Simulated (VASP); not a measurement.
# ScHO2 (R-3m) in VASP: single point with PBEsol

Aim: the single point of ScHO2 with PBEsol.

Everything below comes from runs of VASP 6.6.1. Logs are shortened: lines on timing, memory, paths and dates and some standing lists are left out, and cuts for length are marked.

### 1 The cell of the first run

It takes space group R-3m (No. 166, trigonal). The conventional cell has a = 3.191 Å, b = 3.191 Å, c = 13.953 Å, α = 90.00°, β = 90.00°, γ = 120.00°. Within 2.8 Å of Sc (site symmetry -3m) lie 6 O at 2.13 Å. H (site symmetry -3m) has 2 O at 1.25 Å within 1.7 Å. Within 1.7 Å of O (site symmetry 3m) lie 1 H at 1.25 Å.

### 2 Single point, PBEsol

Input file INCAR:

```
ALGO = Normal ; EDIFF = 1E-6
ENCUT = 600 ; GGA = PS
GGA_COMPAT = F ; ISIF = 2
ISMEAR = 0 ; LASPH = T
LCHARG = T ; LELF = T
LREAL = F ; LVHAR = T
LWAVE = F ; NBANDS = 20
NELM = 120 ; PREC = Accurate
SIGMA = 0.02
```

Input file KPOINTS:

```
k-points
0
Gamma
  7 7 7
```

Input file POSCAR:

```
ScHO2
1.0
    1.5955919611      0.9212153551      4.6509571369
   -1.5955919611      0.9212153551      4.6509571369
    0.0000000000     -1.8424307103      4.6509571369
Sc H O
1 1 2
Direct
    0.0000000000      0.0000000000      0.0000000000
    0.5000000000      0.5000000000      0.5000000000
    0.5897010000      0.5897010000      0.5897010000
    0.4102990000      0.4102990000      0.4102990000
```

Potentials or basis: VASP PAW PBE potentials, release 64 (Sc_sv, H, O).

Run with:

```
> cat potpaw_PBE.64/Sc_sv/POTCAR potpaw_PBE.64/H/POTCAR potpaw_PBE.64/O/POTCAR > POTCAR
> mpirun -np 1 vasp_std > vasp.out
```

OUTCAR:

```text
EDIFF = 1E-6
   ENCUT = 600
   GGA = PS
   ISIF = 2
   ISMEAR = 0
   LASPH = T
   LREAL = F
   NELM = 120
   PREC = Accurate

 ion  position               nearest neighbor table
   1  0.000  0.000  0.000-   3 2.13   4 2.13   3 2.13   3 2.13   4 2.13   4 2.13
   2  0.500  0.500  0.500-   3 1.25   4 1.25
   3  0.590  0.590  0.590-   2 1.25   1 2.13   1 2.13   1 2.13
   4  0.410  0.410  0.410-   2 1.25   1 2.13   1 2.13   1 2.13

  LATTYP: Found a trigonal (rhomboedric) cell.
 ALAT       =     5.0025946994
 COS(alpha) =     0.7965381272

  Lattice vectors:

 A1 = (   1.5955919611,   0.9212153551,   4.6509571369)
 A2 = (  -1.5955919611,   0.9212153551,   4.6509571369)
 A3 = (   0.0000000000,  -1.8424307103,   4.6509571369)

Analysis of symmetry for initial positions (statically):
=====================================================================
 Subroutine PRICEL returns:
 Original cell was already a primitive cell.

 Routine SETGRP: Setting up the symmetry group for a
 trigonal (rhombohedral) supercell.

 Subroutine GETGRP returns: Found 12 space group operations
 (whereof 12 operations were pure point group operations)
 out of a pool of 12 trial point group operations.

The static configuration has the point symmetry D_3d.

Analysis of symmetry for dynamics (positions and initial velocities):
=====================================================================
 Subroutine PRICEL returns:
 Original cell was already a primitive cell.

 Routine SETGRP: Setting up the symmetry group for a
 trigonal (rhombohedral) supercell.

 Subroutine GETGRP returns: Found 12 space group operations
 (whereof 12 operations were pure point group operations)
 out of a pool of 12 trial point group operations.

The dynamic configuration has the point symmetry D_3d.

 Subroutine INISYM returns: Found 12 space group operations
 (whereof 12 operations are pure point group operations),
 and found     1 'primitive' translations

----------------------------------------------------------------------------------------

                                     Primitive cell

  volume of cell :      41.0182

  direct lattice vectors                    reciprocal lattice vectors
     1.595591961  0.921215355  4.650957137     0.313363324  0.180920418  0.071669836
    -1.595591961  0.921215355  4.650957137    -0.313363324  0.180920418  0.071669836
     0.000000000 -1.842430710  4.650957137     0.000000000 -0.361840835  0.071669836

  length of vectors
     5.002594699  5.002594699  5.002594648     0.368870350  0.368870350  0.368870377

  position of ions in fractional coordinates (direct lattice)
     0.000000000  0.000000000  0.000000000
     0.500000000  0.500000000  0.500000000
     0.589701000  0.589701000  0.589701000
     0.410299000  0.410299000  0.410299000

  ion indices of the primitive-cell ions
   primitive index   ion index
                 1           1
                 2           2
                 3           3
                 4           4

----------------------------------------------------------------------------------------

 KPOINTS: k-points

Automatic generation of k-mesh.
 Grid dimensions read from file:
 generate k-points for:    7    7    7

 Generating k-lattice:

  Cartesian coordinates                     Fractional coordinates (reciprocal lattice)
     0.044766189  0.025845774  0.010238548     0.142857143 -0.000000000  0.000000000
    -0.044766189  0.025845774  0.010238548    -0.000000000  0.142857143  0.000000000
     0.000000000 -0.051691548  0.010238548    -0.000000000 -0.000000000  0.142857143

  Length of vectors
     0.052695764  0.052695764  0.052695768

  Shift w.r.t. Gamma in fractional coordinates (k-lattice)
     0.000000000  0.000000000  0.000000000

 Subroutine IBZKPT returns following result:
 ===========================================

 Found     44 irreducible k-points:

 Following reciprocal coordinates:
            Coordinates               Weight
  0.000000  0.000000  0.000000      1.000000
  0.142857 -0.000000  0.000000      6.000000
  0.285714 -0.000000  0.000000      6.000000
  0.428571 -0.000000 -0.000000      6.000000
  0.142857  0.142857  0.000000      6.000000
  0.285714  0.142857  0.000000     12.000000
[... 16 lines left out ...]
  0.285714  0.285714  0.142857      6.000000
  0.428571  0.285714  0.142857     12.000000
 [... further k-points ...]
   k-points           NKPTS =     44   k-points in BZ     NKDIM =     44   number of bands    NBANDS=     20
   number of dos      NEDOS =    301   number of ions     NIONS =      4
   total plane-waves  NPLWV =  64000
   dimension x,y,z NGX =    40 NGY =   40 NGZ =   40
   dimension x,y,z NGXF=    80 NGYF=   80 NGZF=   80
   ions per type =               1   1   2
   NGX,Y,Z   is equivalent  to a cutoff of  13.29, 13.29, 13.29 a.u.
   NGXF,Y,Z  is equivalent  to a cutoff of  26.59, 26.59, 26.59 a.u.
 SYSTEM =  unknown system
   PREC   = accura    normal or accurate (medium, high low for compatibility)
   ISTART =      0    job   : 0-new  1-cont  2-samecut
   ICHARG =      2    charge: 1-file 2-atom 10-const
   ISPIN  =      1    spin polarized calculation?
   LNONCOLLINEAR =      F non collinear calculations
   LSORBIT =      F    spin-orbit coupling
   LASPH  =      T    aspherical Exc in radial PAW
   ENCUT  =  600.0 eV  44.10 Ry    6.64 a.u.   9.99  9.99  9.99*2*pi/ulx,y,z
   NELM   =    120;   NELMIN=  2; NELMDL= -5     # of ELM steps
   EDIFF  = 0.1E-05   stopping-criterion for ELM
   LREAL  =      F    real-space projection
   EDIFFG = 0.1E-04   stopping-criterion for IOM
   NSW    =      0    number of steps for IOM
   IBRION =     -1    ionic relax: 0-MD 1-quasi-New 2-CG
   NFREE  =      0    steps in history (QN), initial steepest desc. (CG)
   ISIF   =      2    stress and relaxation
   ISYM   =      2    0-nonsym 1-usesym 2-fastsym
   POTIM  = 0.5000    time-step for ionic-motion
   TEBEG  =    0.0;   TEEND  =   0.0 temperature during run
   PSTRESS=    0.0 pullay stress
   NELECT =      24.0000    total number of electrons
   NUPDOWN=      -1.0000    fix difference up-down
   EMIN   =  10.00;   EMAX   =-10.00  energy-range for DOS
   EFERMI =   0.00;   METHOD = LEGACY
   ISMEAR =     0;   SIGMA  =   0.02  broadening in eV -4-tet -1-fermi 0-gaus
   EFERMI_NEDOS =   21; number of points for ismear=-14 and -15
   IALGO  =     38    algorithm
   IMIX   =      4    mixing-type and parameters
     AMIX     =   0.40;   BMIX     =  1.00
     AMIX_MAG =   1.60;   BMIX_MAG =  1.00
  volume/ion in A,a.u.               =      10.25        69.20
  Fermi-wavevector in a.u.,A,eV,Ry     =   1.369261  2.587529 25.509249  1.874877
  Thomas-Fermi vector in A             =   2.495152
   LORBIT       =      0    0 simple, 1 ext, 2 COOP (PROOUT), +10 PAW based schemes
   GGA     = PS    functional components
   LHFCALC =     F    Hartree Fock is set to
   AEXX    =    0.0000 exact exchange contribution
   IVDW    =     0    specifies the selected vdW correction
   LEPSILON=     F    determine dielectric tensor
   LRPA    =     F    only Hartree local field effects (RPA)
 non-spin polarized calculation
 Gauss-broadening in eV      SIGMA  =   0.02
  energy-cutoff  :      600.00
  volume of cell :       41.02
 maximum number of plane-waves:      1384
   NGX = 19   NGY = 19   NGZ = 19

 number of electron      23.9999998 magnetization

 Free energy of the ion-electron system (eV)
  ---------------------------------------------------
  ext. energy  EPLUGINS =         0.00000000
  ---------------------------------------------------
  free energy    TOTEN  =       -30.82351222 eV

  energy without entropy =      -30.82351222  energy(sigma->0) =      -30.82351222

 E-fermi :   1.1907     XC(G=0): -10.3948

 val. band max:        1.0995055938   @ k =  -0.1429   0.1429   0.0000
 cond. band min:       5.1149880058   @ k =   0.4286   0.4286  -0.0000
 fundamental gap:      4.0154824120
 Fermi energy:         1.1907294982

 k-point     1 :       0.0000    0.0000    0.0000
  band No.  band energies     occupation
      1     -45.8826      2.00000
      2     -24.7473      2.00000
      3     -24.3938      2.00000
      4     -24.3938      2.00000
      5     -16.1808      2.00000
      6     -14.1215      2.00000
[... 12 lines left out ...]
     19      11.8676      0.00000
     20      15.3035      0.00000

 k-point     2 :       0.1429   -0.0000    0.0000
  band No.  band energies     occupation
      1     -45.8699      2.00000
      2     -24.7163      2.00000
      3     -24.5207      2.00000
      4     -24.4150      2.00000
      5     -15.9943      2.00000
      6     -14.2273      2.00000
[... 12 lines left out ...]
     19      12.8229      0.00000
     20      15.3642      0.00000

 k-point     3 :       0.2857   -0.0000    0.0000
  band No.  band energies     occupation
      1     -45.8413      2.00000
      2     -24.7985      2.00000
      3     -24.6373      2.00000
      4     -24.4620      2.00000
      5     -15.5761      2.00000
      6     -14.4700      2.00000
[... 12 lines left out ...]
     19      14.0137      0.00000
     20      15.1077      0.00000

 k-point     4 :       0.4286   -0.0000   -0.0000
  band No.  band energies     occupation
      1     -45.8181      2.00000
      2     -25.0017      2.00000
      3     -24.5790      2.00000
      4     -24.4994      2.00000
      5     -15.2208      2.00000
      6     -14.6865      2.00000
[... 12 lines left out ...]
     19      12.7205      0.00000
     20      15.1404      0.00000

 k-point     5 :       0.1429    0.1429    0.0000
  band No.  band energies     occupation
      1     -45.8699      2.00000
      2     -24.7169      2.00000
      3     -24.5206      2.00000
      4     -24.4150      2.00000
      5     -15.9797      2.00000
      6     -14.2502      2.00000
[... 12 lines left out ...]
     19      12.6433      0.00000
     20      15.2414      0.00000

 k-point     6 :       0.2857    0.1429    0.0000
  band No.  band energies     occupation
      1     -45.8492      2.00000
      2     -24.6999      2.00000
      3     -24.6672      2.00000
      4     -24.4661      2.00000
      5     -15.6925      2.00000
      6     -14.4042      2.00000
[... 12 lines left out ...]
     19      13.4859      0.00000
     20      15.4299      0.00000

 k-point     7 :       0.4286    0.1429   -0.0000
  band No.  band energies     occupation
      1     -45.8233      2.00000
      2     -24.9005      2.00000
      3     -24.6043      2.00000
      4     -24.5408      2.00000
      5     -15.3583      2.00000
      6     -14.5670      2.00000
[... 12 lines left out ...]
     19      13.5010      0.00000
     20      14.5091      0.00000
[... 277 lines left out ...]
 k-point    20 :      -0.4286    0.1429    0.1429
  band No.  band energies     occupation
      1     -45.8181      2.00000
      2     -25.0005      2.00000
      3     -24.5800      2.00000
      4     -24.4995      2.00000
      5     -15.2885      2.00000
      6     -14.6173      2.00000
[... 12 lines left out ...]
     19      12.5616      0.00000
     20      15.0577      0.00000

 k-point    21 :      -0.2857    0.1429    0.1429
  band No.  band energies     occupation
      1     -45.8181      2.00000
      2     -25.0002      2.00000
      3     -24.5786      2.00000
      4     -24.4995      2.00000
      5     -15.4139      2.00000
      6     -14.4678      2.00000
[... 12 lines left out ...]
     19      12.5086      0.00000
     20      15.5842      0.00000

 k-point    22 :      -0.1429    0.1429    0.1429
  band No.  band energies     occupation
      1     -45.8413      2.00000
      2     -24.7967      2.00000
      3     -24.6375      2.00000
      4     -24.4622      2.00000
      5     -15.6684      2.00000
      6     -14.3551      2.00000
[... 12 lines left out ...]
     19      14.1469      0.00000
     20      15.0773      0.00000

 k-point    23 :       0.2857    0.2857    0.1429
  band No.  band energies     occupation
      1     -45.8699      2.00000
      2     -24.7219      2.00000
      3     -24.5199      2.00000
      4     -24.4151      2.00000
      5     -15.8249      2.00000
      6     -14.4693      2.00000
[... 12 lines left out ...]
     19      11.8110      0.00000
     20      14.5745      0.00000

 k-point    24 :       0.4286    0.2857    0.1429
  band No.  band energies     occupation
      1     -45.8492      2.00000
      2     -24.6985      2.00000
      3     -24.6712      2.00000
      4     -24.4662      2.00000
      5     -15.5791      2.00000
      6     -14.5574      2.00000
[... 12 lines left out ...]
     19      12.5624      0.00000
     20      14.8000      0.00000

 [... further k-points ...]
[... 5 lines left out ...]
  --------------------------------------------------------------------------------------
  -------------------------------------------------------------------------------------
  Total       -0.3840669     -0.3840668     -3.4815312     -0.0000000      0.0000000      0.0000000
  in kB      -15.0017134    -15.0017103   -135.9891576     -0.0000000      0.0000000      0.0000000
  external PRESSURE =     -55.3308604 kB  Pullay stress =       0.0000000 kB

 VOLUME and BASIS-vectors are now :
 -----------------------------------------------------------------------------
  energy-cutoff  :      600.00
  volume of cell :       41.02
      direct lattice vectors                 reciprocal lattice vectors
     1.595591961  0.921215355  4.650957137     0.313363324  0.180920418  0.071669836
    -1.595591961  0.921215355  4.650957137    -0.313363324  0.180920418  0.071669836
     0.000000000 -1.842430710  4.650957137     0.000000000 -0.361840835  0.071669836

 POSITION                                       TOTAL-FORCE (eV/Angst)
 -----------------------------------------------------------------------------------
      0.00000      0.00000      0.00000         0.000000      0.000000      0.000000
      0.00000     -0.00000      6.97644        -0.000000      0.000000      0.000000
      0.00000     -0.00000      8.22802         0.000000      0.000000     -0.264943
      0.00000     -0.00000      5.72485         0.000000     -0.000000      0.264943
 -----------------------------------------------------------------------------------
    total drift:                               -0.000000      0.000000     -0.000000

  FREE ENERGIE OF THE ION-ELECTRON SYSTEM (eV)
  ---------------------------------------------------
  free  energy   TOTEN  =       -30.8235122213 eV

  energy  without entropy=      -30.8235122213  energy(sigma->0) =      -30.82351222
```

Wall time 2.6 min (1 thread of Intel Xeon 8481C, shared host); peak memory 0.27 GiB.

What came out:

```
Free energy            : -30.8235 eV
Pressure               : -5.5 GPa
Largest force          : 0.265 eV/Å
Band gap on the k mesh : 4.02 eV (least direct gap 4.43 eV)
```

Forces on the atoms (eV/Å):
```
Sc   0.000  0.000  0.000
H    0.000  0.000  0.000
O    0.000  0.000 -0.265
O    0.000  0.000  0.265
```

Stress tensor (GPa, compression positive):
```
 -1.50   0.00   0.00
  0.00  -1.50   0.00
  0.00   0.00 -13.60
```

Caveat: the stress differs along the axes, from -14 to -2 GPa; the PAW data sets were made with another functional, which shifts forces and pressure a little. A k mesh can miss the band edges.
